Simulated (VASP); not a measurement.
# WS2 (C2/c) in VASP: further runs

The runs below take WS2 through single point, with PBEsol.

Everything below comes from runs of VASP 6.6.1. Logs are shortened: lines on timing, memory, paths and dates and some standing lists are left out, and cuts for length are marked.

## Step 1: The cell of the first run

Symmetry: C2/c, No. 15, monoclinic system. Conventional cell: a = 3.146 Å, b = 5.449 Å, c = 12.692 Å, α = 90.00°, β = 90.00°, γ = 90.00°. Within 3.2 Å of W (site symmetry 2) lie 6 S at 2.32 to 2.48 Å and 6 W at 3.15 Å. Within 3.2 Å of S (site symmetry 1) lie 3 W at 2.32 to 2.48 Å and 7 S at 3.14 to 3.15 Å.

## Step 2: Single point, PBEsol (atoms displaced along a vibrational mode)

Contents of INCAR:

```
PREC = Accurate
ENCUT = 520
EDIFF = 1E-6
ISMEAR = 0
SIGMA = 0.05
LREAL = F
LASPH = T
NELM = 80
ALGO = Normal
ISIF = 2
LWAVE = F
LCHARG = T
GGA = PS
LELF = T
LVHAR = T
NBANDS = 35
```

Contents of KPOINTS:

```
regular mesh
0
Gamma
  12 12 2
```

Contents of POSCAR:

```
WS2
1.0
    3.1461313781      0.0000000000      0.0000000000
   -1.5730656891      2.7246296971      0.0000000000
    0.0000000000      0.0000000000     12.6917314098
W S
2 4
Direct
    0.3333333333      0.6666666667      0.2500000000
    0.6666666667      0.3333333333      0.7500000000
    0.2951912517      0.6666666667      0.6264891170
    0.6285245850      0.3333333333      0.1264891170
    0.3714754150      0.6666666667      0.8735108830
    0.7048087483      0.3333333333      0.3735108830
```

Potentials or basis: VASP PAW PBE potentials, release 64 (W_sv, S).

Launch:

```console
$ cat potpaw_PBE.64/W_sv/POTCAR potpaw_PBE.64/S/POTCAR > POTCAR
$ mpirun -np 1 vasp_std > vasp.out
```

OUTCAR:

```text
PREC = Accurate
   ENCUT = 520
   EDIFF = 1E-6
   ISMEAR = 0
   LREAL = F
   LASPH = T
   NELM = 80
   ISIF = 2
   GGA = PS

 ion  position               nearest neighbor table
   1  0.333  0.667  0.250-   6 2.32   4 2.32   4 2.40   6 2.40   4 2.48   6 2.48
   2  0.667  0.333  0.750-   3 2.32   5 2.32   5 2.40   3 2.40   5 2.48   3 2.48
   3  0.295  0.667  0.626-   2 2.32   2 2.40   2 2.48
   4  0.629  0.333  0.126-   1 2.32   1 2.40   1 2.48
   5  0.371  0.667  0.874-   2 2.32   2 2.40   2 2.48
   6  0.705  0.333  0.374-   1 2.32   1 2.40   1 2.48

  LATTYP: Found a hexagonal cell.
 ALAT       =     3.1461313781
 C/A-ratio  =     4.0340754675

  Lattice vectors:

 A1 = (   3.1461313781,   0.0000000000,   0.0000000000)
 A2 = (  -1.5730656891,   2.7246296971,   0.0000000000)
 A3 = (   0.0000000000,   0.0000000000,  12.6917314098)

Analysis of symmetry for initial positions (statically):
=====================================================================
 Subroutine PRICEL returns:
 Original cell was already a primitive cell.

 Routine SETGRP: Setting up the symmetry group for a
 hexagonal supercell.

 Subroutine GETGRP returns: Found  4 space group operations
 (whereof  2 operations were pure point group operations)
 out of a pool of 24 trial point group operations.

The static configuration has the point symmetry S_2 .
 The point group associated with its full space group is C_2h.

Analysis of symmetry for dynamics (positions and initial velocities):
=====================================================================
 Subroutine PRICEL returns:
 Original cell was already a primitive cell.

 Routine SETGRP: Setting up the symmetry group for a
 hexagonal supercell.

 Subroutine GETGRP returns: Found  4 space group operations
 (whereof  2 operations were pure point group operations)
 out of a pool of 24 trial point group operations.

The dynamic configuration has the point symmetry S_2 .
 The point group associated with its full space group is C_2h.

 Subroutine INISYM returns: Found  4 space group operations
 (whereof  2 operations are pure point group operations),
 and found     1 'primitive' translations

----------------------------------------------------------------------------------------

                                     Primitive cell

  volume of cell :     108.7941

  direct lattice vectors                    reciprocal lattice vectors
     3.146131378  0.000000000  0.000000000     0.317850681  0.183511176  0.000000000
    -1.573065689  2.724629697  0.000000000     0.000000000  0.367022352  0.000000000
     0.000000000  0.000000000 12.691731410     0.000000000  0.000000000  0.078791456

  length of vectors
     3.146131378  3.146131378 12.691731410     0.367022352  0.367022352  0.078791456

  position of ions in fractional coordinates (direct lattice)
     0.333333333  0.666666667  0.250000000
     0.666666667  0.333333333  0.750000000
     0.295191252  0.666666667  0.626489117
     0.628524585  0.333333333  0.126489117
     0.371475415  0.666666667  0.873510883
     0.704808748  0.333333333  0.373510883

  ion indices of the primitive-cell ions
   primitive index   ion index
                 1           1
                 2           2
                 3           3
                 4           4
                 5           5
                 6           6

----------------------------------------------------------------------------------------

 KPOINTS: regular mesh

Automatic generation of k-mesh.
 Grid dimensions read from file:
 generate k-points for:   12   12    2

 Generating k-lattice:

  Cartesian coordinates                     Fractional coordinates (reciprocal lattice)
     0.026487557  0.015292598  0.000000000     0.083333333  0.000000000  0.000000000
     0.000000000  0.030585196  0.000000000     0.000000000  0.083333333  0.000000000
     0.000000000  0.000000000  0.039395728     0.000000000  0.000000000  0.500000000

  Length of vectors
     0.030585196  0.030585196  0.039395728

  Shift w.r.t. Gamma in fractional coordinates (k-lattice)
     0.000000000  0.000000000  0.000000000

 Subroutine IBZKPT returns following result:
 ===========================================

 Found     86 irreducible k-points:

 Following reciprocal coordinates:
            Coordinates               Weight
  0.000000  0.000000  0.000000      1.000000
  0.083333  0.000000  0.000000      4.000000
  0.000000  0.083333  0.000000      2.000000
  0.166667  0.000000  0.000000      4.000000
  0.000000  0.166667  0.000000      2.000000
  0.250000  0.000000  0.000000      4.000000
[... 16 lines left out ...]
 -0.083333  0.416667  0.000000      4.000000
 -0.416667  0.333333  0.000000      4.000000
 [... further k-points ...]
   k-points           NKPTS =     86   k-points in BZ     NKDIM =     86   number of bands    NBANDS=     35
   number of dos      NEDOS =    301   number of ions     NIONS =      6
   total plane-waves  NPLWV =  55296
   dimension x,y,z NGX =    24 NGY =   24 NGZ =   96
   dimension x,y,z NGXF=    48 NGYF=   48 NGZF=  192
   ions per type =               2   4
   NGX,Y,Z   is equivalent  to a cutoff of  12.68, 12.68, 12.57 a.u.
   NGXF,Y,Z  is equivalent  to a cutoff of  25.36, 25.36, 25.15 a.u.
 SYSTEM =  unknown system
   PREC   = accura    normal or accurate (medium, high low for compatibility)
   ISTART =      0    job   : 0-new  1-cont  2-samecut
   ICHARG =      2    charge: 1-file 2-atom 10-const
   ISPIN  =      1    spin polarized calculation?
   LNONCOLLINEAR =      F non collinear calculations
   LSORBIT =      F    spin-orbit coupling
   LASPH  =      T    aspherical Exc in radial PAW
   ENCUT  =  520.0 eV  38.22 Ry    6.18 a.u.   5.85  5.85 23.60*2*pi/ulx,y,z
   NELM   =     80;   NELMIN=  2; NELMDL= -5     # of ELM steps
   EDIFF  = 0.1E-05   stopping-criterion for ELM
   LREAL  =      F    real-space projection
   EDIFFG = 0.1E-04   stopping-criterion for IOM
   NSW    =      0    number of steps for IOM
   IBRION =     -1    ionic relax: 0-MD 1-quasi-New 2-CG
   NFREE  =      0    steps in history (QN), initial steepest desc. (CG)
   ISIF   =      2    stress and relaxation
   ISYM   =      2    0-nonsym 1-usesym 2-fastsym
   POTIM  = 0.5000    time-step for ionic-motion
   TEBEG  =    0.0;   TEEND  =   0.0 temperature during run
   PSTRESS=    0.0 pullay stress
   NELECT =      52.0000    total number of electrons
   NUPDOWN=      -1.0000    fix difference up-down
   EMIN   =  10.00;   EMAX   =-10.00  energy-range for DOS
   EFERMI =   0.00;   METHOD = LEGACY
   ISMEAR =     0;   SIGMA  =   0.05  broadening in eV -4-tet -1-fermi 0-gaus
   EFERMI_NEDOS =   21; number of points for ismear=-14 and -15
   IALGO  =     38    algorithm
   IMIX   =      4    mixing-type and parameters
     AMIX     =   0.40;   BMIX     =  1.00
     AMIX_MAG =   1.60;   BMIX_MAG =  1.00
  volume/ion in A,a.u.               =      18.13       122.36
  Fermi-wavevector in a.u.,A,eV,Ry     =   1.279993  2.418836 22.291536  1.638382
  Thomas-Fermi vector in A             =   2.412446
   LORBIT       =      0    0 simple, 1 ext, 2 COOP (PROOUT), +10 PAW based schemes
   GGA     = PS    functional components
   LHFCALC =     F    Hartree Fock is set to
   AEXX    =    0.0000 exact exchange contribution
   IVDW    =     0    specifies the selected vdW correction
   LEPSILON=     F    determine dielectric tensor
   LRPA    =     F    only Hartree local field effects (RPA)
 non-spin polarized calculation
 Gauss-broadening in eV      SIGMA  =   0.05
  energy-cutoff  :      520.00
  volume of cell :      108.79
 maximum number of plane-waves:      2958
   NGX = 11   NGY = 11   NGZ = 47

 number of electron      51.9999991 magnetization

 Free energy of the ion-electron system (eV)
  ---------------------------------------------------
  ext. energy  EPLUGINS =         0.00000000
  ---------------------------------------------------
  free energy    TOTEN  =       -50.25739991 eV

  energy without entropy =      -50.25739991  energy(sigma->0) =      -50.25739991

 E-fermi :   7.2029     XC(G=0): -10.9426

 val. band max:        7.0034325989   @ k =   0.0000   0.0000   0.0000
 cond. band min:       8.0695073334   @ k =  -0.3333   0.1667   0.0000
 fundamental gap:      1.0660747346
 Fermi energy:         7.2028750634

 k-point     1 :       0.0000    0.0000    0.0000
  band No.  band energies     occupation
      1     -67.4458      2.00000
      2     -67.4458      2.00000
      3     -31.7317      2.00000
      4     -31.7317      2.00000
      5     -31.5373      2.00000
      6     -31.5373      2.00000
[... 27 lines left out ...]
     34       9.8471      0.00000
     35      11.9333      0.00000

 k-point     2 :       0.0833    0.0000    0.0000
  band No.  band energies     occupation
      1     -67.4444      2.00000
      2     -67.4444      2.00000
      3     -31.7270      2.00000
      4     -31.7270      2.00000
      5     -31.5626      2.00000
      6     -31.5625      2.00000
[... 27 lines left out ...]
     34       9.8991      0.00000
     35      12.4573      0.00000

 k-point     3 :       0.0000    0.0833    0.0000
  band No.  band energies     occupation
      1     -67.4444      2.00000
      2     -67.4444      2.00000
      3     -31.7270      2.00000
      4     -31.7270      2.00000
      5     -31.5595      2.00000
      6     -31.5595      2.00000
[... 27 lines left out ...]
     34       9.8144      0.00000
     35      12.4762      0.00000
[... 723 lines left out ...]
 k-point    23 :      -0.0833    0.4167    0.0000
  band No.  band energies     occupation
      1     -67.4283      2.00000
      2     -67.4283      2.00000
      3     -31.8545      2.00000
      4     -31.8545      2.00000
      5     -31.6697      2.00000
      6     -31.6696      2.00000
[... 27 lines left out ...]
     34      11.3980      0.00000
     35      12.6317      0.00000

 k-point    24 :      -0.4167    0.3333    0.0000
  band No.  band energies     occupation
      1     -67.4283      2.00000
      2     -67.4283      2.00000
      3     -31.8573      2.00000
      4     -31.8573      2.00000
      5     -31.6697      2.00000
      6     -31.6696      2.00000
[... 27 lines left out ...]
     34      11.4709      0.00000
     35      12.6152      0.00000

 [... further k-points ...]

------------------------ aborting loop because EDIFF is reached ----------------------------------------

  FORCE on cell =-STRESS in cart. coord.  units (eV):
  Direction    XX          YY          ZZ          XY          YZ          ZX
  --------------------------------------------------------------------------------------
  -------------------------------------------------------------------------------------
  Total        0.4737028      0.4343768      1.3207641     -0.0000000      0.0000000     -7.5520389
  in kB        6.9760780      6.3969352     19.4504934     -0.0000000      0.0000000   -111.2165931
  external PRESSURE =      10.9411689 kB  Pullay stress =       0.0000000 kB

 VOLUME and BASIS-vectors are now :
 -----------------------------------------------------------------------------
  energy-cutoff  :      520.00
  volume of cell :      108.79
      direct lattice vectors                 reciprocal lattice vectors
     3.146131378  0.000000000  0.000000000     0.317850681  0.183511176  0.000000000
    -1.573065689  2.724629697  0.000000000     0.000000000  0.367022352  0.000000000
     0.000000000  0.000000000 12.691731410     0.000000000  0.000000000  0.078791456

 POSITION                                       TOTAL-FORCE (eV/Angst)
 -----------------------------------------------------------------------------------
     -0.00000      1.81642      3.17293        -0.000000      0.240606     -0.000000
      1.57307      0.90821      9.51880         0.000000     -0.240606     -0.000000
     -0.12000      1.81642      7.95123         1.234102      0.121867     -0.208853
      1.45307      0.90821      1.60537         1.234102     -0.121867     -0.208853
      0.12000      1.81642     11.08637        -1.234102      0.121867      0.208853
      1.69307      0.90821      4.74050        -1.234102     -0.121867      0.208853
 -----------------------------------------------------------------------------------
    total drift:                               -0.000000      0.000000     -0.000000

  FREE ENERGIE OF THE ION-ELECTRON SYSTEM (eV)
  ---------------------------------------------------
  free  energy   TOTEN  =       -50.2573999111 eV

  energy  without entropy=      -50.2573999110  energy(sigma->0) =      -50.25739991
```

Wall time 4.3 min (1 thread of Intel Xeon 8481C, shared host); peak memory 0.4 GiB.

What came out:

* Free energy: -50.2574 eV
* Pressure: 1.1 GPa
* Largest force: 1.258 eV/Å
* Band gap on the k mesh: 1.07 eV (least direct gap 1.83 eV)

Forces on the atoms (eV/Å):
```
W    0.000  0.241  0.000
W    0.000 -0.241  0.000
S    1.234  0.122 -0.209
S    1.234 -0.122 -0.209
S   -1.234  0.122  0.209
S   -1.234 -0.122  0.209
```

Levels at points of the mesh, in eV from the valence-band top:
```
           k point  band 23  band 24  band 25  band 26  band 27  band 28  band 29  band 30
(0.00, 0.00, 0.00)    -2.12    -1.62    -1.08     0.00     2.20     2.20     2.22     2.23
(0.50, 0.00, 0.00)    -1.79    -1.65    -1.49    -1.43     2.42     2.44     2.68     2.97
(0.00, 0.50, 0.00)    -1.78    -1.64    -1.56    -1.45     2.42     2.43     2.66     2.95
(0.00, 0.00, 0.50)    -2.12    -2.12    -0.32    -0.32     2.20     2.20     2.23     2.23
(0.50, 0.00, 0.50)    -1.73    -1.72    -1.47    -1.44     2.43     2.43     2.82     2.88
(0.00, 0.50, 0.50)    -1.71    -1.71    -1.49    -1.49     2.42     2.42     2.82     2.82
```

Caveat: the cell differs from its parent crystal (atoms displaced along a vibrational mode); the PAW data sets were made with another functional, which shifts forces and pressure a little; spin-orbit coupling is left out, which moves the levels of the heavy elements; this functional lacks dispersion, which binds layers or chains, so the pressure and a relaxed spacing across them are unreliable. A k mesh can miss the band edges.

[end of part 1 of 2]
